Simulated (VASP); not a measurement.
A run of VASP 6.6.1:

INCAR

```
  ALGO = Normal
  EDIFF = 1E-6
  ENCUT = 500
  GGA = PS
  GGA_COMPAT = False
  ISIF = 2
  ISMEAR = 0
  IVDW = 13
  LASPH = True
  LCHARG = False
  LREAL = False
  LWAVE = False
  NBANDS = 13
  NELM = 120
  PREC = Accurate
  SIGMA = 0.1
```

Contents of KPOINTS:

```
k-points
0
Gamma
  9 9 9
```

Contents of POSCAR:

```
Mo
1.0
    1.4456900000      0.8346700000      5.2989940000
   -1.4456900000      0.8346700000      5.2989940000
    0.0000000000     -1.6693400000      5.2989940000
Mo
1
Direct
    0.5859230000      0.5859230000      0.5859230000
```

Potentials or basis: VASP PAW PBE potentials, release 64 (Mo_sv).

Launch:

```bash
$ cat potpaw_PBE.64/Mo_sv/POTCAR > POTCAR
$ mpirun -np 1 vasp_std > vasp.out
```

Hardware: 1 thread of Intel Xeon 8259CL, with other jobs on the host.

Problem. How long does it take, and how much memory?

Solution. It took 94 s on 1 thread of Intel Xeon 8259CL (shared host), peak memory 0.26 GiB. Counts: scf iterations 13, k points 85.
